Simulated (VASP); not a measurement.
# CuO (C2/c) in VASP: single point with PBE

Aim: the single point of CuO with PBE.

All numbers are computed with VASP 6.6.1; they aren't measurements. Logs are shortened: lines on timing, memory, paths and dates and some standing lists are left out, and cuts for length are marked.

## 1. The cell of the first run

It takes space group C2/c (No. 15, monoclinic). The conventional cell has a = 4.684 Å, b = 3.423 Å, c = 5.129 Å, α = 90.00°, β = 99.54°, γ = 90.00°. Cu (site symmetry -1) has 4 O at 1.95 to 1.96 Å within 2.6 Å. O (site symmetry 2) has 6 Cu at 1.95 to 2.78 Å and 6 O at 2.62 to 2.90 Å within 3.0 Å.

## 2. Single point, PBE

POSCAR

```
CuO
1.0
    2.3418500000     -1.7113000000      0.0000000000
    2.3418500000      1.7113000000      0.0000000000
   -0.8500270000      0.0000000000      5.0578690000
Cu O
2 2
Direct
    0.0000000000      0.5000000000      0.0000000000
    0.5000000000      0.0000000000      0.5000000000
    0.5816000000      0.4184000000      0.2500000000
    0.4184000000      0.5816000000      0.7500000000
```

INCAR.step1

```
SYSTEM = CuO
PREC = Accurate
ENCUT = 520
EDIFF = 1E-6
ISMEAR = -1
SIGMA = 0.1
LREAL = .False.
LASPH = .True.
NELM = 120
ALGO = Normal
ISIF = 2
LWAVE = .False.
LCHARG = .True.
LMAXMIX = 4
GGA = PE
NBANDS = 25
GGA_COMPAT = .False.
NEDOS = 2001
LORBIT = 11
```

KPOINTS.step1

```
regular mesh
0
Gamma
  8 8 5
  0 0 0
```

INCAR.step2

```
SYSTEM = CuO
PREC = Accurate
ENCUT = 520
EDIFF = 1E-6
ISMEAR = -5
SIGMA = 0.1
LREAL = .False.
LASPH = .True.
NELM = 120
ALGO = Normal
ISIF = 2
LWAVE = .False.
LCHARG = .False.
LMAXMIX = 4
GGA = PE
LORBIT = 10
NBANDS = 25
NEDOS = 1001
ICHARG = 11
GGA_COMPAT = .False.
```

KPOINTS.step2

```
regular mesh
0
Gamma
  12 12 8
  0 0 0
```

Potentials or basis: VASP PAW PBE potentials, release 64 (Cu, O).

Command:

```sh
$ cat potpaw_PBE.64/Cu/POTCAR potpaw_PBE.64/O/POTCAR > POTCAR
$ cp INCAR.step1 INCAR
$ cp KPOINTS.step1 KPOINTS
$ mpirun -np 1 vasp_std > vasp.out
$ cp INCAR.step2 INCAR
$ cp KPOINTS.step2 KPOINTS
$ mpirun -np 1 vasp_std > vasp.out
```

OUTCAR:

```text
SYSTEM = CuO
   PREC = Accurate
   ENCUT = 520
   EDIFF = 1E-6
   ISMEAR = -5
   LREAL = .False.
   LASPH = .True.
   NELM = 120
   ISIF = 2
   GGA = PE
   LORBIT = 10
   ICHARG = 11

 ion  position               nearest neighbor table
   1  0.000  0.500  0.000-   3 1.95   4 1.95   4 1.96   3 1.96
   2  0.500  0.000  0.500-   4 1.95   3 1.95   4 1.96   3 1.96
   3  0.582  0.418  0.250-   2 1.95   1 1.95   2 1.96   1 1.96
   4  0.418  0.582  0.750-   1 1.95   2 1.95   2 1.96   1 1.96

  LATTYP: Found a base centered monoclinic cell.
 ALAT       =     4.6837000000
 B/A-ratio  =     0.7307470589
 C/A-ratio  =     1.0950316075
 COS(beta)  =    -0.1657360545

  Lattice vectors:

 A1 = (   2.3418500000,  -1.7113000000,   0.0000000000)
 A2 = (   2.3418500000,   1.7113000000,   0.0000000000)
 A3 = (  -0.8500270000,   0.0000000000,   5.0578690000)

Analysis of symmetry for initial positions (statically):
=====================================================================
 Subroutine PRICEL returns:
 Original cell was already a primitive cell.

 Routine SETGRP: Setting up the symmetry group for a
 base centered monoclinic supercell.

 Subroutine GETGRP returns: Found  4 space group operations
 (whereof  2 operations were pure point group operations)
 out of a pool of  4 trial point group operations.

The static configuration has the point symmetry S_2 .
 The point group associated with its full space group is C_2h.

Analysis of symmetry for dynamics (positions and initial velocities):
=====================================================================
 Subroutine PRICEL returns:
 Original cell was already a primitive cell.

 Routine SETGRP: Setting up the symmetry group for a
 base centered monoclinic supercell.

 Subroutine GETGRP returns: Found  4 space group operations
 (whereof  2 operations were pure point group operations)
 out of a pool of  4 trial point group operations.

The dynamic configuration has the point symmetry S_2 .
 The point group associated with its full space group is C_2h.

 Subroutine INISYM returns: Found  4 space group operations
 (whereof  2 operations are pure point group operations),
 and found     1 'primitive' translations

----------------------------------------------------------------------------------------

                                     Primitive cell

  volume of cell :      40.5399

  direct lattice vectors                    reciprocal lattice vectors
     2.341850000 -1.711300000  0.000000000     0.213506416 -0.292175539  0.035881953
     2.341850000  1.711300000  0.000000000     0.213506416  0.292175539  0.035881953
    -0.850027000  0.000000000  5.057869000     0.000000000  0.000000000  0.197711724

  length of vectors
     2.900484289  2.900484289  5.128799540     0.363646875  0.363646875  0.197711724

  position of ions in fractional coordinates (direct lattice)
     1.000000000  0.500000000  0.000000000
     0.500000000  1.000000000  0.500000000
     0.581600000  0.418400000  0.250000000
     0.418400000  0.581600000  0.750000000

  ion indices of the primitive-cell ions
   primitive index   ion index
                 1           1
                 2           2
                 3           3
                 4           4

----------------------------------------------------------------------------------------

 KPOINTS: regular mesh

Automatic generation of k-mesh.
 Grid dimensions read from file:
 generate k-points for:   12   12    8

 Generating k-lattice:

  Cartesian coordinates                     Fractional coordinates (reciprocal lattice)
     0.017792201 -0.024347962  0.002990163     0.083333333 -0.000000000  0.000000000
     0.017792201  0.024347962  0.002990163    -0.000000000  0.083333333  0.000000000
     0.000000000  0.000000000  0.024713966     0.000000000  0.000000000  0.125000000

  Length of vectors
     0.030303906  0.030303906  0.024713966

  Shift w.r.t. Gamma in fractional coordinates (k-lattice)
     0.000000000  0.000000000  0.000000000

 TETIRR: Found   1728 inequivalent tetrahedra from     6912

 Subroutine IBZKPT returns following result:
 ===========================================

 Found    320 irreducible k-points:

 Following reciprocal coordinates:
            Coordinates               Weight
  0.000000  0.000000  0.000000      1.000000
  0.083333  0.000000  0.000000      4.000000
  0.166667  0.000000  0.000000      4.000000
  0.250000 -0.000000  0.000000      4.000000
  0.333333 -0.000000 -0.000000      4.000000
  0.416667 -0.000000 -0.000000      4.000000
[... 16 lines left out ...]
  0.500000  0.166667  0.000000      4.000000
 -0.416667  0.166667  0.000000      4.000000
 [... further k-points ...]
   k-points           NKPTS =    320   k-points in BZ     NKDIM =    320   number of bands    NBANDS=     25
   number of dos      NEDOS =   1001   number of ions     NIONS =      4
   total plane-waves  NPLWV =  23040
   dimension x,y,z NGX =    24 NGY =   24 NGZ =   40
   dimension x,y,z NGXF=    48 NGYF=   48 NGZF=   80
   ions per type =               2   2
   NGX,Y,Z   is equivalent  to a cutoff of  13.76, 13.76, 12.97 a.u.
   NGXF,Y,Z  is equivalent  to a cutoff of  27.51, 27.51, 25.93 a.u.
 SYSTEM =  CuO
   PREC   = accura    normal or accurate (medium, high low for compatibility)
   ISTART =      0    job   : 0-new  1-cont  2-samecut
   ICHARG =     11    charge: 1-file 2-atom 10-const
   ISPIN  =      1    spin polarized calculation?
   LNONCOLLINEAR =      F non collinear calculations
   LSORBIT =      F    spin-orbit coupling
   LASPH  =      T    aspherical Exc in radial PAW
   ENCUT  =  520.0 eV  38.22 Ry    6.18 a.u.   5.39  5.39  9.54*2*pi/ulx,y,z
   NELM   =    120;   NELMIN=  2; NELMDL=  0     # of ELM steps
   EDIFF  = 0.1E-05   stopping-criterion for ELM
   LREAL  =      F    real-space projection
   EDIFFG = 0.1E-04   stopping-criterion for IOM
   NSW    =      0    number of steps for IOM
   IBRION =     -1    ionic relax: 0-MD 1-quasi-New 2-CG
   NFREE  =      0    steps in history (QN), initial steepest desc. (CG)
   ISIF   =      2    stress and relaxation
   ISYM   =      2    0-nonsym 1-usesym 2-fastsym
   POTIM  = 0.5000    time-step for ionic-motion
   TEBEG  =    0.0;   TEEND  =   0.0 temperature during run
   PSTRESS=    0.0 pullay stress
   NELECT =      34.0000    total number of electrons
   NUPDOWN=      -1.0000    fix difference up-down
   EMIN   =  10.00;   EMAX   =-10.00  energy-range for DOS
   EFERMI =   0.00;   METHOD = LEGACY
   ISMEAR =    -5;   SIGMA  =   0.10  broadening in eV -4-tet -1-fermi 0-gaus
   EFERMI_NEDOS =   21; number of points for ismear=-14 and -15
   IALGO  =     38    algorithm
   IMIX   =      4    mixing-type and parameters
     AMIX     =   0.40;   BMIX     =  1.00
     AMIX_MAG =   1.60;   BMIX_MAG =  1.00
  volume/ion in A,a.u.               =      10.13        68.39
  Fermi-wavevector in a.u.,A,eV,Ry     =   1.543856  2.917465 32.429381  2.383492
  Thomas-Fermi vector in A             =   2.649460
   LORBIT       =     10    0 simple, 1 ext, 2 COOP (PROOUT), +10 PAW based schemes
   GGA     = PE    functional components
   LHFCALC =     F    Hartree Fock is set to
   AEXX    =    0.0000 exact exchange contribution
   IVDW    =     0    specifies the selected vdW correction
   LEPSILON=     F    determine dielectric tensor
   LRPA    =     F    only Hartree local field effects (RPA)
 non-spin polarized calculation
 Fermi weights with tetrahedron method with Bloechl corrections
  energy-cutoff  :      520.00
  volume of cell :       40.54
 maximum number of plane-waves:      1129
 NGX is ok and might be reduce to    24

 number of electron      34.0000001 magnetization

 Free energy of the ion-electron system (eV)
  ---------------------------------------------------
  ext. energy  EPLUGINS =         0.00000000
  ---------------------------------------------------
  free energy    TOTEN  =       -19.52311925 eV

  energy without entropy =      -19.52311925  energy(sigma->0) =      -19.52311925

 E-fermi :   5.7153     XC(G=0): -11.9149

 val. band max:        5.7818923298   @ k =  -0.0833   0.0833   0.5000
 cond. band min:       5.6385131476   @ k =  -0.2500   0.1667   0.3750
 fundamental gap:     -0.1433791822
 Fermi energy:         5.7152603931

 k-point     1 :       0.0000    0.0000    0.0000
  band No.  band energies     occupation
      1     -14.2088      2.00000
      2     -12.8817      2.00000
      3      -2.4311      2.00000
      4       0.1597      2.00000
      5       0.5558      2.00000
      6       2.3997      2.00000
[... 17 lines left out ...]
     24      22.1233      0.00000
     25      22.4526      0.00000

 k-point     2 :       0.0833    0.0000    0.0000
  band No.  band energies     occupation
      1     -14.1615      2.00000
      2     -12.8665      2.00000
      3      -2.3539      2.00000
      4       0.1489      2.00000
      5       0.5356      2.00000
      6       1.8100      2.00000
[... 17 lines left out ...]
     24      21.7832      0.00000
     25      22.7500      0.00000

 k-point     3 :       0.1667    0.0000    0.0000
  band No.  band energies     occupation
      1     -14.0291      2.00000
      2     -12.8246      2.00000
      3      -2.1394      2.00000
      4       0.1084      2.00000
      5       0.4816      2.00000
      6       0.9199      2.00000
[... 17 lines left out ...]
     24      21.1145      0.00000
     25      22.3376      0.00000

 k-point     4 :       0.2500   -0.0000    0.0000
  band No.  band energies     occupation
      1     -13.8395      2.00000
      2     -12.7668      2.00000
      3      -1.8393      2.00000
      4      -0.0639      2.00000
      5       0.0486      2.00000
      6       0.5348      2.00000
[... 17 lines left out ...]
     24      20.2305      0.00000
     25      21.9857      0.00000

 k-point     5 :       0.3333   -0.0000   -0.0000
  band No.  band energies     occupation
      1     -13.6381      2.00000
      2     -12.7083      2.00000
      3      -1.5371      2.00000
      4      -0.8137      2.00000
      5      -0.0089      2.00000
      6       0.5341      2.00000
[... 17 lines left out ...]
     24      19.3265      0.00000
     25      21.6674      0.00000

 k-point     6 :       0.4167   -0.0000   -0.0000
  band No.  band energies     occupation
      1     -13.4817      2.00000
      2     -12.6656      2.00000
      3      -1.3702      2.00000
      4      -1.2741      2.00000
      5      -0.0219      2.00000
      6       0.5503      2.00000
[... 17 lines left out ...]
     24      18.6587      0.00000
     25      21.4022      0.00000
[... 393 lines left out ...]
 k-point    21 :       0.3333    0.1667    0.0000
  band No.  band energies     occupation
      1     -13.5692      2.00000
      2     -12.7091      2.00000
      3      -1.3772      2.00000
      4      -0.5790      2.00000
      5       0.2291      2.00000
      6       0.4880      2.00000
[... 17 lines left out ...]
     24      19.7270      0.00000
     25      21.3900      0.00000

 k-point    22 :       0.4167    0.1667   -0.0000
  band No.  band energies     occupation
      1     -13.4017      2.00000
      2     -12.6604      2.00000
      3      -1.1799      2.00000
      4      -1.0745      2.00000
      5       0.2409      2.00000
      6       0.4328      2.00000
[... 17 lines left out ...]
     24      18.7709      0.00000
     25      20.7964      0.00000

 k-point    23 :       0.5000    0.1667    0.0000
  band No.  band energies     occupation
      1     -13.3090      2.00000
      2     -12.6298      2.00000
      3      -1.3698      2.00000
      4      -1.0146      2.00000
      5       0.1761      2.00000
      6       0.4030      2.00000
[... 17 lines left out ...]
     24      17.9735      0.00000
     25      20.2899      0.00000

 k-point    24 :      -0.4167    0.1667    0.0000
  band No.  band energies     occupation
      1     -13.3235      2.00000
      2     -12.6252      2.00000
      3      -1.2786      2.00000
      4      -1.0498      2.00000
      5       0.0498      2.00000
      6       0.3800      2.00000
[... 17 lines left out ...]
     24      18.2723      0.00000
     25      19.9243      0.00000

 [... further k-points ...]

------------------------ aborting loop because EDIFF is reached ----------------------------------------

  FORCE on cell =-STRESS in cart. coord.  units (eV):
  Direction    XX          YY          ZZ          XY          YZ          ZX
  --------------------------------------------------------------------------------------
  -------------------------------------------------------------------------------------
  Total        1.7902329      2.0486348      1.6493247      0.0000000      0.0000000     -0.2997935
  in kB       70.7517712     80.9640704     65.1829421      0.0000000      0.0000000    -11.8481368
  external PRESSURE =      72.2995946 kB  Pullay stress =       0.0000000 kB

 VOLUME and BASIS-vectors are now :
 -----------------------------------------------------------------------------
  energy-cutoff  :      520.00
  volume of cell :       40.54
      direct lattice vectors                 reciprocal lattice vectors
     2.341850000 -1.711300000  0.000000000     0.213506416 -0.292175539  0.035881953
     2.341850000  1.711300000  0.000000000     0.213506416  0.292175539  0.035881953
    -0.850027000  0.000000000  5.057869000     0.000000000  0.000000000  0.197711724

 POSITION                                       TOTAL-FORCE (eV/Angst)
 -----------------------------------------------------------------------------------
      1.17092      0.85565      0.00000         0.000000      0.000000      0.000000
      0.74591     -0.85565      2.52893         0.000000      0.000000      0.000000
      2.12934     -0.27928      1.26447         0.000000      0.212750     -0.000000
      1.70433      0.27928      3.79340        -0.000000     -0.212750      0.000000
 -----------------------------------------------------------------------------------
    total drift:                                0.000000     -0.000000     -0.000000

  FREE ENERGIE OF THE ION-ELECTRON SYSTEM (eV)
  ---------------------------------------------------
  free  energy   TOTEN  =       -19.5231192536 eV

  energy  without entropy=      -19.5231192536  energy(sigma->0) =      -19.52311925

 total charge

# of ion       s       p       d       tot
------------------------------------------
    1        0.380   0.387   9.143   9.910
    2        0.380   0.387   9.143   9.910
    3        1.577   3.383   0.000   4.960
    4        1.577   3.383   0.000   4.960
--------------------------------------------------
tot          3.914   7.539  18.286  29.739
```

Wall time 4.4 min (1 thread of Intel Xeon (Emerald Rapids), shared host); peak memory 0.37 GiB.

Results:

| Quantity | Value |
| --- | --- |
| Valence electrons inside the program's atomic spheres | Cu 9.91; O 4.96 |

Caveat: semilocal functionals often make such compounds metallic where correlation or magnetic order opens a gap, which also shifts bond lengths.
